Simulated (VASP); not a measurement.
# Ni (Fm-3m) in VASP: single point with PBE

Aim: the single point of Ni with PBE.

Program: VASP 6.6.1. These are calculated values, not measurements. Logs are shortened: lines on timing, memory, paths and dates and some standing lists are left out, and cuts for length are marked.

## Step 1: The cell of the first run

It takes space group Fm-3m (No. 225, cubic). Conventional cell: a = 3.551 Å, b = 3.551 Å, c = 3.551 Å, α = 90.00°, β = 90.00°, γ = 90.00°. Within 3.3 Å of Ni (site symmetry m-3m) lie 12 Ni at 2.51 Å.

## Step 2: Single point, PBE, collinear spin, ferromagnetic start

The input, INCAR:

```
ALGO = Normal
EDIFF = 1E-6
ENCUT = 600
GGA = PE
GGA_COMPAT = F
ISIF = 2
ISMEAR = 0
ISPIN = 2
LASPH = T
LCHARG = F
LMAXMIX = 4
LORBIT = 11
LREAL = F
LWAVE = F
MAGMOM = 1
NBANDS = 15
NELM = 200
PREC = Accurate
SIGMA = 0.1
```

The input, KPOINTS:

```
k-points
0
Gamma
  8 8 8
```

The input, POSCAR:

```
Ni
1.0
    0.0000000000      1.7756500000      1.7756500000
    1.7756500000      0.0000000000      1.7756500000
    1.7756500000      1.7756500000      0.0000000000
Ni
1
Direct
    0.0000000000      0.0000000000      0.0000000000
```

Potentials or basis: VASP PAW PBE potentials, release 64 (Ni).

On the command line:

```
$ cat potpaw_PBE.64/Ni/POTCAR > POTCAR
$ mpirun -np 1 vasp_std > vasp.out
```

OUTCAR:

```text
EDIFF = 1E-6
   ENCUT = 600
   GGA = PE
   ISIF = 2
   ISMEAR = 0
   ISPIN = 2
   LASPH = T
   LORBIT = 11
   LREAL = F
   NELM = 200
   PREC = Accurate

 ion  position               nearest neighbor table
   1  0.000  0.000  0.000-

  LATTYP: Found a face centered cubic cell.
 ALAT       =     3.5513000000

  Lattice vectors:

 A1 = (   0.0000000000,   1.7756500000,   1.7756500000)
 A2 = (   1.7756500000,   0.0000000000,   1.7756500000)
 A3 = (   1.7756500000,   1.7756500000,   0.0000000000)

Analysis of symmetry for initial positions (statically):
=====================================================================
 Subroutine PRICEL returns:
 Original cell was already a primitive cell.

 Routine SETGRP: Setting up the symmetry group for a
 face centered cubic supercell.

 Subroutine GETGRP returns: Found 48 space group operations
 (whereof 48 operations were pure point group operations)
 out of a pool of 48 trial point group operations.

The static configuration has the point symmetry O_h .

Analysis of symmetry for dynamics (positions and initial velocities):
=====================================================================
 Subroutine PRICEL returns:
 Original cell was already a primitive cell.

 Routine SETGRP: Setting up the symmetry group for a
 face centered cubic supercell.

 Subroutine GETGRP returns: Found 48 space group operations
 (whereof 48 operations were pure point group operations)
 out of a pool of 48 trial point group operations.

The dynamic configuration has the point symmetry O_h .

Analysis of structural, dynamic, and magnetic symmetry:
=====================================================================
 Subroutine PRICEL returns:
 Original cell was already a primitive cell.

 Routine SETGRP: Setting up the symmetry group for a
 face centered cubic supercell.

 Subroutine GETGRP returns: Found 48 space group operations
 (whereof 48 operations were pure point group operations)
 out of a pool of 48 trial point group operations.

The overall configuration has the point symmetry O_h .

 Subroutine INISYM returns: Found 48 space group operations
 (whereof 48 operations are pure point group operations),
 and found     1 'primitive' translations

----------------------------------------------------------------------------------------

                                     Primitive cell

  volume of cell :      11.1970

  direct lattice vectors                    reciprocal lattice vectors
     0.000000000  1.775650000  1.775650000    -0.281587024  0.281587024  0.281587024
     1.775650000  0.000000000  1.775650000     0.281587024 -0.281587024  0.281587024
     1.775650000  1.775650000  0.000000000     0.281587024  0.281587024 -0.281587024

  length of vectors
     2.511148312  2.511148312  2.511148312     0.487723033  0.487723033  0.487723033

  position of ions in fractional coordinates (direct lattice)
     0.000000000  0.000000000  0.000000000

  ion indices of the primitive-cell ions
   primitive index   ion index
                 1           1

----------------------------------------------------------------------------------------

 KPOINTS: k-points

Automatic generation of k-mesh.
 Grid dimensions read from file:
 generate k-points for:    8    8    8

 Generating k-lattice:

  Cartesian coordinates                     Fractional coordinates (reciprocal lattice)
    -0.035198378  0.035198378  0.035198378     0.125000000  0.000000000  0.000000000
     0.035198378 -0.035198378  0.035198378     0.000000000  0.125000000  0.000000000
     0.035198378  0.035198378 -0.035198378     0.000000000  0.000000000  0.125000000

  Length of vectors
     0.060965379  0.060965379  0.060965379

  Shift w.r.t. Gamma in fractional coordinates (k-lattice)
     0.000000000  0.000000000  0.000000000

 Subroutine IBZKPT returns following result:
 ===========================================

 Found     29 irreducible k-points:

 Following reciprocal coordinates:
            Coordinates               Weight
  0.000000  0.000000  0.000000      1.000000
  0.125000  0.000000  0.000000      8.000000
  0.250000  0.000000  0.000000      8.000000
  0.375000  0.000000  0.000000      8.000000
  0.500000  0.000000  0.000000      4.000000
  0.125000  0.125000  0.000000      6.000000
[... 16 lines left out ...]
  0.500000  0.250000  0.125000     48.000000
 -0.375000  0.250000  0.125000     24.000000
 [... further k-points ...]
   k-points           NKPTS =     29   k-points in BZ     NKDIM =     29   number of bands    NBANDS=     15
   number of dos      NEDOS =    301   number of ions     NIONS =      1
   total plane-waves  NPLWV =   8000
   dimension x,y,z NGX =    20 NGY =   20 NGZ =   20
   dimension x,y,z NGXF=    40 NGYF=   40 NGZF=   40
   ions per type =               1
   NGX,Y,Z   is equivalent  to a cutoff of  13.24, 13.24, 13.24 a.u.
   NGXF,Y,Z  is equivalent  to a cutoff of  26.48, 26.48, 26.48 a.u.
 SYSTEM =  unknown system
   PREC   = accura    normal or accurate (medium, high low for compatibility)
   ISTART =      0    job   : 0-new  1-cont  2-samecut
   ICHARG =      2    charge: 1-file 2-atom 10-const
   ISPIN  =      2    spin polarized calculation?
   LNONCOLLINEAR =      F non collinear calculations
   LSORBIT =      F    spin-orbit coupling
   LASPH  =      T    aspherical Exc in radial PAW
   ENCUT  =  600.0 eV  44.10 Ry    6.64 a.u.   5.02  5.02  5.02*2*pi/ulx,y,z
   NELM   =    200;   NELMIN=  2; NELMDL= -5     # of ELM steps
   EDIFF  = 0.1E-05   stopping-criterion for ELM
   LREAL  =      F    real-space projection
   EDIFFG = 0.1E-04   stopping-criterion for IOM
   NSW    =      0    number of steps for IOM
   IBRION =     -1    ionic relax: 0-MD 1-quasi-New 2-CG
   NFREE  =      0    steps in history (QN), initial steepest desc. (CG)
   ISIF   =      2    stress and relaxation
   ISYM   =      2    0-nonsym 1-usesym 2-fastsym
   POTIM  = 0.5000    time-step for ionic-motion
   TEBEG  =    0.0;   TEEND  =   0.0 temperature during run
   PSTRESS=    0.0 pullay stress
   NELECT =      10.0000    total number of electrons
   NUPDOWN=      -1.0000    fix difference up-down
   EMIN   =  10.00;   EMAX   =-10.00  energy-range for DOS
   EFERMI =   0.00;   METHOD = LEGACY
   ISMEAR =     0;   SIGMA  =   0.10  broadening in eV -4-tet -1-fermi 0-gaus
   EFERMI_NEDOS =   21; number of points for ismear=-14 and -15
   IALGO  =     38    algorithm
   IMIX   =      4    mixing-type and parameters
     AMIX     =   0.40;   BMIX     =  1.00
     AMIX_MAG =   1.60;   BMIX_MAG =  1.00
  volume/ion in A,a.u.               =      11.20        75.56
  Fermi-wavevector in a.u.,A,eV,Ry     =   1.576549  2.979246 33.817371  2.485507
  Thomas-Fermi vector in A             =   2.677365
   LORBIT       =     11    0 simple, 1 ext, 2 COOP (PROOUT), +10 PAW based schemes
   GGA     = PE    functional components
   LHFCALC =     F    Hartree Fock is set to
   AEXX    =    0.0000 exact exchange contribution
   IVDW    =     0    specifies the selected vdW correction
   LEPSILON=     F    determine dielectric tensor
   LRPA    =     F    only Hartree local field effects (RPA)
 spin polarized calculation
 Gauss-broadening in eV      SIGMA  =   0.10
  energy-cutoff  :      600.00
  volume of cell :       11.20
 maximum number of plane-waves:       388
   NGX =  9   NGY =  9   NGZ =  9

 number of electron      10.0000007 magnetization       0.6974896

 Free energy of the ion-electron system (eV)
  ---------------------------------------------------
  ext. energy  EPLUGINS =         0.00000000
  ---------------------------------------------------
  free energy    TOTEN  =        -5.46937349 eV

  energy without entropy =       -5.45921288  energy(sigma->0) =       -5.46429318

 E-fermi :   8.9718     XC(G=0): -13.0897

 val. band max:        8.9347308513   @ k =   0.3750   0.3750   0.0000
 cond. band min:       8.9757701625   @ k =   0.5000   0.3750   0.1250
 fundamental gap:      0.0410393112
 Fermi energy:         8.9717789151

 spin component 1

 k-point     1 :       0.0000    0.0000    0.0000
  band No.  band energies     occupation
      1       0.1558      1.00000
      2       6.5545      1.00000
      3       6.5545      1.00000
      4       6.5545      1.00000
      5       7.6839      1.00000
      6       7.6839      1.00000
      7      32.4508      0.00000
      8      36.0826      0.00000
      9      36.0826      0.00000
     10      36.0826      0.00000
     11      38.9215      0.00000
     12      38.9215      0.00000
     13      38.9215      0.00000
     14      41.9741      0.00000
     15      47.9319      0.00000
[... 397 lines left out ...]
 k-point    24 :      -0.3750    0.2500    0.1250
  band No.  band energies     occupation
      1       5.0935      1.00000
      2       5.9330      1.00000
      3       6.4869      1.00000
      4       7.1753      1.00000
      5       8.2165      1.00000
      6      12.2322      0.00000
      7      14.8330      0.00000
      8      24.6742      0.00000
      9      25.4632      0.00000
     10      34.2546      0.00000
     11      38.3117      0.00000
     12      45.6208      0.00000
     13      47.8823      0.00000
     14      48.5659      0.00000
     15      50.0695      0.00000

 [... further k-points ...]

 spin component 2

 k-point     1 :       0.0000    0.0000    0.0000
  band No.  band energies     occupation
      1       0.1333      1.00000
      2       7.3777      1.00000
      3       7.3777      1.00000
      4       7.3777      1.00000
      5       8.3377      1.00000
      6       8.3377      1.00000
      7      32.2917      0.00000
      8      36.0811      0.00000
      9      36.0811      0.00000
     10      36.0811      0.00000
     11      39.0447      0.00000
     12      39.0447      0.00000
     13      39.0447      0.00000
     14      41.8473      0.00000
     15      48.1460      0.00000
[... 397 lines left out ...]
 k-point    24 :      -0.3750    0.2500    0.1250
  band No.  band energies     occupation
      1       5.6501      1.00000
      2       6.3919      1.00000
      3       7.1452      1.00000
      4       7.8519      1.00000
      5       9.0729      0.07641
      6      12.5148      0.00000
      7      15.2077      0.00000
      8      24.7583      0.00000
      9      25.5883      0.00000
     10      34.2677      0.00000
     11      38.3626      0.00000
     12      45.5932      0.00000
     13      47.9579      0.00000
     14      48.6792      0.00000
     15      50.3232      0.00000

 [... further k-points ...]

------------------------ aborting loop because EDIFF is reached ----------------------------------------

  FORCE on cell =-STRESS in cart. coord.  units (eV):
  Direction    XX          YY          ZZ          XY          YZ          ZX
  --------------------------------------------------------------------------------------
  -------------------------------------------------------------------------------------
  Total       -0.3612772     -0.3612772     -0.3612772      0.0000000      0.0000000      0.0000000
  in kB      -51.6950559    -51.6950559    -51.6950559      0.0000000      0.0000000      0.0000000
  external PRESSURE =     -51.6950559 kB  Pullay stress =       0.0000000 kB

 VOLUME and BASIS-vectors are now :
 -----------------------------------------------------------------------------
  energy-cutoff  :      600.00
  volume of cell :       11.20
      direct lattice vectors                 reciprocal lattice vectors
     0.000000000  1.775650000  1.775650000    -0.281587024  0.281587024  0.281587024
     1.775650000  0.000000000  1.775650000     0.281587024 -0.281587024  0.281587024
     1.775650000  1.775650000  0.000000000     0.281587024  0.281587024 -0.281587024

 POSITION                                       TOTAL-FORCE (eV/Angst)
 -----------------------------------------------------------------------------------
      0.00000      0.00000      0.00000         0.000000      0.000000      0.000000
 -----------------------------------------------------------------------------------
    total drift:                                0.000000      0.000000      0.000000

  FREE ENERGIE OF THE ION-ELECTRON SYSTEM (eV)
  ---------------------------------------------------
  free  energy   TOTEN  =        -5.4693734910 eV

  energy  without entropy=       -5.4592128784  energy(sigma->0) =       -5.46429318

 total charge

# of ion       s       p       d       tot
------------------------------------------
    1        0.486   0.478   8.294   9.258

 magnetization (x)

# of ion       s       p       d       tot
------------------------------------------
    1       -0.004  -0.022   0.738   0.712
```

It took 12 s on 1 thread of Intel Xeon (Emerald Rapids), shared host; peak memory 0.13 GiB.

What came out:

* Free energy: -5.4694 eV
* Pressure: -5.2 GPa
* Net moment: 0.70 μB per cell
* Site moments: Ni +0.71 μB
* Valence electrons inside the program's atomic spheres: Ni 9.26

Caveat: the k points lie up to 0.38 Å⁻¹ apart.
